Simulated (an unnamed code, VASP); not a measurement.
As: VASP beside the unnamed code

Contents of INCAR:

```
SYSTEM = As
ALGO = Normal
EDIFF = 1E-8
ENCUT = 520
GGA = PE
GGA_COMPAT = .FALSE.
ISIF = 2
ISMEAR = -1
LASPH = .TRUE.
LCHARG = .FALSE.
LEFG = .TRUE.
LNONCOLLINEAR = .TRUE.
LORBIT = 11
LORBMOM = .TRUE.
LREAL = .FALSE.
LSORBIT = .TRUE.
LUSENCCL = .FALSE.
LWAVE = .FALSE.
MAGMOM = 0 0 0 0 0 0
NBANDS = 22
NELM = 150
PREC = Accurate
SIGMA = 0.05
```

The input KPOINTS:

```
k-points
0
G
  13 13 13
  0 0 0
```

File POSCAR:

```
As
1.0
    1.8797494575      1.0852738553      3.4857700000
   -1.8797494575      1.0852738553      3.4857700000
    0.0000000000     -2.1705477106      3.4857700000
As
2
Direct
    0.2275400000      0.2275400000      0.2275400000
    0.7724600000      0.7724600000      0.7724600000
```

Input for the unnamed code:

```yaml
crystal:
  lattice:
    - [1.8797494575, 1.0852738553, 3.48577]
    - [-1.8797494575, 1.0852738553, 3.48577]
    - [0.0, -2.1705477106, 3.48577]
  atoms:
    - { symbol: As, position: [0.22754, 0.22754, 0.22754] }
    - { symbol: As, position: [0.77246, 0.77246, 0.77246] }
kpoints:
  mp_grid: { grid: [13, 13, 13] }
  band_path:
    path:
      - [0.0, 0.0, 0.0]
      - [0.5, 0.5, 0.5]
      - [0.768709909, 0.231290091, 0.5]
      - [0.5, -0.231290091, 0.231290091]
      - [0.5, 0.0, 0.0]
      - [0.0, 0.0, 0.0]
      - [0.3656450455, -0.3656450455, 0.0]
      - [0.6343549545, 0.0, 0.3656450455]
      - [0.5, 0.0, 0.5]
    npoints: 5
scf:
  occupations: { method: fermi_dirac, width: 0.05 }
hamiltonian:
  xc: pbe
  pseudopotentials: { kind: paw_fr }
output:
  forces: true
  stress: true
  eigenvalues: true
  efg: { contact_densities: true }
magnetization:
  noncollinear: true
  spin_orbit: true
```

Alike in both runs: task electric field gradients; functional PBE; k mesh 13 × 13 × 13; occupations fermi-dirac, width 0.05 eV; non-collinear spin, spin-orbit coupling.

|  | VASP | unnamed code |
| --- | --- | --- |
| version | VASP 6.6.1 | unnamed code |
| potentials or method | VASP PAW PBE potentials, release 64 (As) | PAW with the unnamed code's default frozen-core files, fully relativistic files with spin-orbit coupling |
| plane-wave cutoff (eV) | 520 | 420 |
| valence electrons in the cell | 10 | 30 |

The unnamed code gave:

| Property | Result |
| --- | --- |
| pressure (GPa) | 3.6 |
| traceless stress, the component that is largest in VASP (GPa) | -0.67 |
| rms of the force components (eV/Å) | 0.129 |
| size of Vzz on the site where it differs most (V/Å²) | 51.5 |

Task: Estimate VASP's values.

Result: Pressure (GPa): 3.9; traceless stress, the component that is largest in VASP (GPa): -0.76; rms of the force components (eV/Å): 0.163; size of Vzz on the site where it differs most (V/Å²): 48.2.

Atom by atom the forces differ by 0.034 eV/Å (rms over components). VASP's potentials hold 10 valence electrons a cell and the unnamed code's 30, so a difference there can come from the potentials and not from the codes.

Time and hardware:

|  | VASP | unnamed code |
| --- | --- | --- |
| wall time | not given | 86 s |
| run on | 1 MPI rank | 1 thread |
| processor | AMD EPYC 7R13 (Zen 3) | Arm Neoverse V1 |
| GPUs | 1 NVIDIA H100 GPU | none |
| launch command | `mpirun -np 1 vasp_ncl > vasp.out` | `dft run input.yaml --threads 1 --pin off --max-ram 2048MiB --backend cpu --events-out ev --progress --plain --runs-dir out` |

Each run was timed once on a shared host, so it is rough. A run may also have computed things that aren't shown. The unnamed code was a development build. These times show the scale of the cost.
